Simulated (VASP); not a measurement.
# MoSeS (v_ha.a) in VASP: single point with PBEsol+D3(BJ)

Aim: the single point of MoSeS (v_ha.a) with PBEsol+D3(BJ).

All numbers are computed with VASP 6.6.1; they aren't measurements. Logs are shortened: lines on timing, memory, paths and dates and some standing lists are left out, and cuts for length are marked.

## (1) The cell of the first run

The cell holds a slab with vacuum, 3 atoms: a = 3.176 Å, b = 3.176 Å, c = 24.600 Å, α = 90.00°, β = 90.00°, γ = 120.00°.

## (2) Single point, PBEsol+D3(BJ)

The input, INCAR:

```
SYSTEM = MoSeS
ALGO     = Normal         ! electronic algorithm
DIPOL    = 0.5 0.5 0.375
EDIFF    = 1E-6           ! SCF threshold, eV
ENCUT    = 400            ! plane-wave cutoff, eV
GGA      = PS             ! functional
GGA_COMPAT= .False.      
IDIPOL   = 3            
ISIF     = 2              ! what is computed and relaxed
ISMEAR   = 0              ! smearing method
IVDW     = 12             ! dispersion correction
LASPH    = .True.         ! aspherical terms in the spheres
LCHARG   = .False.        ! write CHGCAR
LDIPOL   = .True.       
LREAL    = .False.        ! projectors in reciprocal space
LWAVE    = .False.        ! write WAVECAR
NBANDS   = 20             ! bands
NELM     = 120            ! most SCF steps
NELMDL   = -8           
PREC     = Accurate       ! precision mode
SIGMA    = 0.04           ! smearing width, eV
```

The input, KPOINTS:

```
k-points
0
Gamma
  12 12 1
  0 0 0
```

The input, POSCAR:

```
MoSeS
1.0
    3.1756135791      0.0000000000      0.0000000000
   -1.5878067895      2.7501620321      0.0000000000
    0.0000000000      0.0000000000     24.6000000000
S Mo Se
1 1 1
Direct
    0.6666666667      0.3333333333      0.3108438283
    0.3333333333      0.6666666667      0.3731015840
    0.6666666667      0.3333333333      0.4421465088
```

Potentials or basis: VASP PAW PBE potentials, release 64 (S, Mo_sv, Se).

Run with:

```bash
$ cat potpaw_PBE.64/S/POTCAR potpaw_PBE.64/Mo_sv/POTCAR potpaw_PBE.64/Se/POTCAR > POTCAR
$ mpirun -np 1 vasp_std > vasp.out
```

OUTCAR:

```text
SYSTEM = MoSeS
   EDIFF = 1E-6
   ENCUT = 400
   GGA = PS
   ISIF = 2
   ISMEAR = 0
   IVDW = 12
   LASPH = .True.
   LREAL = .False.
   NELM = 120
   NELMDL = -8
   PREC = Accurate
 IVDW          = 12

 ion  position               nearest neighbor table
   1  0.667  0.333  0.311-   2 2.39   2 2.39   2 2.39
   2  0.333  0.667  0.373-   1 2.39   1 2.39   1 2.39   3 2.50   3 2.50   3 2.50
   3  0.667  0.333  0.442-   2 2.50   2 2.50   2 2.50

  LATTYP: Found a hexagonal cell.
 ALAT       =     3.1756135791
 C/A-ratio  =     7.7465344530

  Lattice vectors:

 A1 = (   3.1756135791,   0.0000000000,   0.0000000000)
 A2 = (  -1.5878067895,   2.7501620321,   0.0000000000)
 A3 = (   0.0000000000,   0.0000000000,  24.6000000000)

Analysis of symmetry for initial positions (statically):
=====================================================================
 Subroutine PRICEL returns:
 Original cell was already a primitive cell.

 Routine SETGRP: Setting up the symmetry group for a
 hexagonal supercell.

 Subroutine GETGRP returns: Found  6 space group operations
 (whereof  6 operations were pure point group operations)
 out of a pool of 24 trial point group operations.

The static configuration has the point symmetry C_3v.

Analysis of symmetry for dynamics (positions and initial velocities):
=====================================================================
 Subroutine PRICEL returns:
 Original cell was already a primitive cell.

 Routine SETGRP: Setting up the symmetry group for a
 hexagonal supercell.

 Subroutine GETGRP returns: Found  6 space group operations
 (whereof  6 operations were pure point group operations)
 out of a pool of 24 trial point group operations.

The dynamic configuration has the point symmetry C_3v.

 Subroutine INISYM returns: Found  6 space group operations
 (whereof  6 operations are pure point group operations),
 and found     1 'primitive' translations

----------------------------------------------------------------------------------------

                                     Primitive cell

  volume of cell :     214.8429

  direct lattice vectors                    reciprocal lattice vectors
     3.175613579  0.000000000  0.000000000     0.314899775  0.181807470  0.000000000
    -1.587806790  2.750162032  0.000000000     0.000000000  0.363614939  0.000000000
     0.000000000  0.000000000 24.600000000     0.000000000  0.000000000  0.040650407

  length of vectors
     3.175613579  3.175613579 24.600000000     0.363614939  0.363614939  0.040650407

  position of ions in fractional coordinates (direct lattice)
     0.666666667  0.333333333  0.310843828
     0.333333333  0.666666667  0.373101584
     0.666666667  0.333333333  0.442146509

  ion indices of the primitive-cell ions
   primitive index   ion index
                 1           1
                 2           2
                 3           3

----------------------------------------------------------------------------------------

 KPOINTS: k-points

Automatic generation of k-mesh.
 Grid dimensions read from file:
 generate k-points for:   12   12    1

 Generating k-lattice:

  Cartesian coordinates                     Fractional coordinates (reciprocal lattice)
     0.026241648  0.015150622  0.000000000     0.083333333  0.000000000  0.000000000
     0.000000000  0.030301245  0.000000000     0.000000000  0.083333333  0.000000000
     0.000000000  0.000000000  0.040650407     0.000000000  0.000000000  1.000000000

  Length of vectors
     0.030301245  0.030301245  0.040650407

  Shift w.r.t. Gamma in fractional coordinates (k-lattice)
     0.000000000  0.000000000  0.000000000

 Subroutine IBZKPT returns following result:
 ===========================================

 Found     19 irreducible k-points:

 Following reciprocal coordinates:
            Coordinates               Weight
  0.000000  0.000000  0.000000      1.000000
  0.083333  0.000000  0.000000      6.000000
  0.166667 -0.000000  0.000000      6.000000
  0.250000  0.000000  0.000000      6.000000
  0.333333  0.000000  0.000000      6.000000
  0.416667 -0.000000  0.000000      6.000000
[... 11 lines left out ...]
  0.333333  0.250000  0.000000     12.000000
  0.333333  0.333333  0.000000      2.000000
   k-points           NKPTS =     19   k-points in BZ     NKDIM =     19   number of bands    NBANDS=     20
   number of dos      NEDOS =    301   number of ions     NIONS =      3
   total plane-waves  NPLWV =  92160
   dimension x,y,z NGX =    24 NGY =   24 NGZ =  160
   dimension x,y,z NGXF=    48 NGYF=   48 NGZF=  320
   ions per type =               1   1   1
   NGX,Y,Z   is equivalent  to a cutoff of  12.56, 12.56, 10.81 a.u.
   NGXF,Y,Z  is equivalent  to a cutoff of  25.13, 25.13, 21.63 a.u.
 SYSTEM =  MoSeS
   PREC   = accura    normal or accurate (medium, high low for compatibility)
   ISTART =      0    job   : 0-new  1-cont  2-samecut
   ICHARG =      2    charge: 1-file 2-atom 10-const
   ISPIN  =      1    spin polarized calculation?
   LNONCOLLINEAR =      F non collinear calculations
   LSORBIT =      F    spin-orbit coupling
   LASPH  =      T    aspherical Exc in radial PAW
   ENCUT  =  400.0 eV  29.40 Ry    5.42 a.u.   5.18  5.18 40.12*2*pi/ulx,y,z
   NELM   =    120;   NELMIN=  2; NELMDL= -8     # of ELM steps
   EDIFF  = 0.1E-05   stopping-criterion for ELM
   LREAL  =      F    real-space projection
   EDIFFG = 0.1E-04   stopping-criterion for IOM
   NSW    =      0    number of steps for IOM
   IBRION =     -1    ionic relax: 0-MD 1-quasi-New 2-CG
   NFREE  =      0    steps in history (QN), initial steepest desc. (CG)
   ISIF   =      2    stress and relaxation
   ISYM   =      2    0-nonsym 1-usesym 2-fastsym
   POTIM  = 0.5000    time-step for ionic-motion
   TEBEG  =    0.0;   TEEND  =   0.0 temperature during run
   PSTRESS=    0.0 pullay stress
   NELECT =      26.0000    total number of electrons
   NUPDOWN=      -1.0000    fix difference up-down
   EMIN   =  10.00;   EMAX   =-10.00  energy-range for DOS
   EFERMI =   0.00;   METHOD = LEGACY
   ISMEAR =     0;   SIGMA  =   0.04  broadening in eV -4-tet -1-fermi 0-gaus
   EFERMI_NEDOS =   21; number of points for ismear=-14 and -15
   IALGO  =     38    algorithm
   IMIX   =      4    mixing-type and parameters
     AMIX     =   0.40;   BMIX     =  1.00
     AMIX_MAG =   1.60;   BMIX_MAG =  1.00
  volume/ion in A,a.u.               =      71.61       483.28
  Fermi-wavevector in a.u.,A,eV,Ry     =   0.809765  1.530234  8.921601  0.655719
  Thomas-Fermi vector in A             =   1.918816
   LORBIT       =      0    0 simple, 1 ext, 2 COOP (PROOUT), +10 PAW based schemes
   GGA     = PS    functional components
   LHFCALC =     F    Hartree Fock is set to
   AEXX    =    0.0000 exact exchange contribution
   IVDW    =    12    specifies the selected vdW correction
   LEPSILON=     F    determine dielectric tensor
   LRPA    =     F    only Hartree local field effects (RPA)
 non-spin polarized calculation
 Gauss-broadening in eV      SIGMA  =   0.04
  energy-cutoff  :      400.00
  volume of cell :      214.84
 maximum number of plane-waves:      3926
 NGX is ok and might be reduce to    24
   NGX = 11   NGY = 11   NGZ = 81

 dipolmoment           0.000000      0.000000      0.000020 electrons x Angstroem

 number of electron      25.9999998 magnetization

 dipolmoment           0.000000      0.000000     -0.033942 electrons x Angstroem

 Free energy of the ion-electron system (eV)
  ---------------------------------------------------
  ext. energy  EPLUGINS =         0.00000000
  ---------------------------------------------------
  free energy    TOTEN  =       -22.47153260 eV

  energy without entropy =      -22.47153260  energy(sigma->0) =      -22.47153260

 E-fermi :  -2.2912     XC(G=0):  -3.2570

 val. band max:       -2.4742241487   @ k =   0.3333   0.3333   0.0000
 cond. band min:      -0.7394913063   @ k =   0.1667   0.1667   0.0000
 fundamental gap:      1.7347328424
 Fermi energy:        -2.2911996824

 k-point     1 :       0.0000    0.0000    0.0000
  band No.  band energies     occupation
      1     -63.1086      2.00000
      2     -37.3486      2.00000
      3     -37.0732      2.00000
      4     -37.0732      2.00000
      5     -16.9505      2.00000
      6     -15.5615      2.00000
[... 12 lines left out ...]
     19       3.1701      0.00000
     20       3.1746      0.00000

 k-point     2 :       0.0833    0.0000    0.0000
  band No.  band energies     occupation
      1     -63.1060      2.00000
      2     -37.3431      2.00000
      3     -37.0998      2.00000
      4     -37.0792      2.00000
      5     -16.8423      2.00000
      6     -15.5076      2.00000
[... 12 lines left out ...]
     19       3.3112      0.00000
     20       3.3502      0.00000

 k-point     3 :       0.1667   -0.0000    0.0000
  band No.  band energies     occupation
      1     -63.0987      2.00000
      2     -37.3283      2.00000
      3     -37.1722      2.00000
      4     -37.0957      2.00000
      5     -16.5325      2.00000
      6     -15.3539      2.00000
[... 12 lines left out ...]
     19       3.7189      0.00000
     20       3.7672      0.00000

 k-point     4 :       0.2500    0.0000    0.0000
  band No.  band energies     occupation
      1     -63.0889      2.00000
      2     -37.3079      2.00000
      3     -37.2700      2.00000
      4     -37.1182      2.00000
      5     -16.0671      2.00000
      6     -15.1261      2.00000
[... 314 lines left out ...]
 k-point    18 :       0.3333    0.2500    0.0000
  band No.  band energies     occupation
      1     -63.0654      2.00000
      2     -37.3943      2.00000
      3     -37.2753      2.00000
      4     -37.2595      2.00000
      5     -14.6917      2.00000
      6     -14.4153      2.00000
[... 12 lines left out ...]
     19       5.5241      0.00000
     20       6.6189      0.00000

 k-point    19 :       0.3333    0.3333    0.0000
  band No.  band energies     occupation
      1     -63.0641      2.00000
      2     -37.3651      2.00000
      3     -37.3205      2.00000
      4     -37.2568      2.00000
      5     -14.6066      2.00000
      6     -14.3570      2.00000
[... 12 lines left out ...]
     19       4.7169      0.00000
     20       6.9912      0.00000

------------------------ aborting loop because EDIFF is reached ----------------------------------------

 vacuum level on the upper side and lower side of the slab       (xc-potential included)        -0.351         0.335

 Edisp (eV)   -0.81161

 E8    (eV) :    -0.5435

  FORCE on cell =-STRESS in cart. coord.  units (eV):
  Direction    XX          YY          ZZ          XY          YZ          ZX
  --------------------------------------------------------------------------------------
  -------------------------------------------------------------------------------------
  Total       0.01954     0.01954     0.14037     0.00000     0.00000     0.00000
  in kB       0.14573     0.14573     1.04683     0.00000     0.00000     0.00000
  external pressure =        0.45 kB  Pullay stress =        0.00 kB

 VOLUME and BASIS-vectors are now :
 -----------------------------------------------------------------------------
  energy-cutoff  :      400.00
  volume of cell :      214.84
      direct lattice vectors                 reciprocal lattice vectors
     3.175613579  0.000000000  0.000000000     0.314899775  0.181807470  0.000000000
    -1.587806790  2.750162032  0.000000000     0.000000000  0.363614939  0.000000000
     0.000000000  0.000000000 24.600000000     0.000000000  0.000000000  0.040650407

 POSITION                                       TOTAL-FORCE (eV/Angst)
 -----------------------------------------------------------------------------------
      1.58781      0.91672      7.64676         0.000000     -0.000000     -0.009649
     -0.00000      1.83344      9.17830        -0.000000      0.000000     -0.133189
      1.58781      0.91672     10.87680         0.000000     -0.000000      0.142838
 -----------------------------------------------------------------------------------
    total drift:                                0.000000     -0.000000      0.000017

  FREE ENERGIE OF THE ION-ELECTRON SYSTEM (eV)
  ---------------------------------------------------
  free  energy   TOTEN  =       -23.2831424144 eV

  energy  without entropy=      -23.2831424144  energy(sigma->0) =      -23.28314241

 vacuum level on the upper side and lower side of the slab         2.806         3.510
```

Run time: 97 s. Hardware: 1 thread of Intel Xeon 6975P-C, shared host; peak memory 0.3 GiB.

Results:

```
Free energy                : -23.2831 eV
Largest force              : 0.143 eV/Å
Band gap on the k mesh     : 1.73 eV, indirect (least direct gap 1.80 eV)
Dispersion energy per atom : -0.271 eV
```

Forces on the atoms (eV/Å):
```
S    0.000  0.000 -0.010
Mo   0.000  0.000 -0.133
Se   0.000  0.000  0.143
```

Caveat: the PAW data sets were made with another functional, which shifts forces and pressure a little.
